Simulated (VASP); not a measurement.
A run of VASP 6.6.1 is set up as follows.

Contents of INCAR:

```
SYSTEM = Cu
ALGO = Normal
EDIFF = 1E-7
EDIFFG = -0.02
ENCUT = 600
GGA = PS
GGA_COMPAT = .FALSE.
IBRION = 2
ISIF = 3
ISMEAR = -1
LASPH = .TRUE.
LCHARG = .FALSE.
LREAL = .FALSE.
LWAVE = .FALSE.
NELM = 120
NELMIN = 4
NSW = 80
PREC = Accurate
PSTRESS = 100.0
SIGMA = 0.05
```

KPOINTS

```
k-points
0
G
  10 10 6
  0 0 0
```

File POSCAR:

```
Cu
1.0
    2.5600000000      0.0000000000      0.0000000000
   -1.2800000000      2.2170250337      0.0000000000
    0.0000000000      0.0000000000      4.1804800000
Cu
2
Direct
    0.3333333333      0.6666666667      0.2500000000
    0.6666666667      0.3333333333      0.7500000000
```

Potentials or basis: VASP PAW PBE potentials, release 64 (Cu).

Command:

```bash
$ cat potpaw_PBE.64/Cu/POTCAR > POTCAR
$ mpirun -np 1 vasp_std > vasp.out
```

Predict the relaxed volume.

10.78 Å³/atom.

Estimate the space group after relaxing (to 0.1 Å).

P6_3/mmc (No. 194).

Predict the relaxed cell.

a = 2.486 Å, b = 2.486 Å, c = 4.031 Å, α = 90.00°, β = 90.00°, γ = 120.00°.

Estimate the band gap on the k mesh.

zero (bands 11 and 12 overlap by 5.29 eV).

Step by step:
| step | energy change (eV) | largest force (eV/Å) | pressure (GPa) | volume (Å³) |
| --- | --- | --- | --- | --- |
| 1 | 0.0000 | 0.0000 | -5.90 | 23.73 |
| 2 | 0.2214 | 0.0000 | 30.68 | 19.91 |
| 3 | 0.0156 | 0.0000 | 9.79 | 21.61 |
| 4 | 0.0182 | 0.0000 | 10.19 | 21.57 |
| 5 | 0.0180 | 0.0000 | 10.18 | 21.57 |
| 6 | 0.0180 | 0.0000 | 10.18 | 21.57 |

Caveat: the cell is relaxed towards a set pressure, so the run minimises the enthalpy, not the energy; the PAW data sets were made with another functional, which shifts forces and pressure a little.

Time and hardware: the PBEsol cell relaxation behind this (2 atoms in its input) took 98 s of wall time on one MPI rank of Intel Xeon 8481C. The host was shared, so the time is rough.
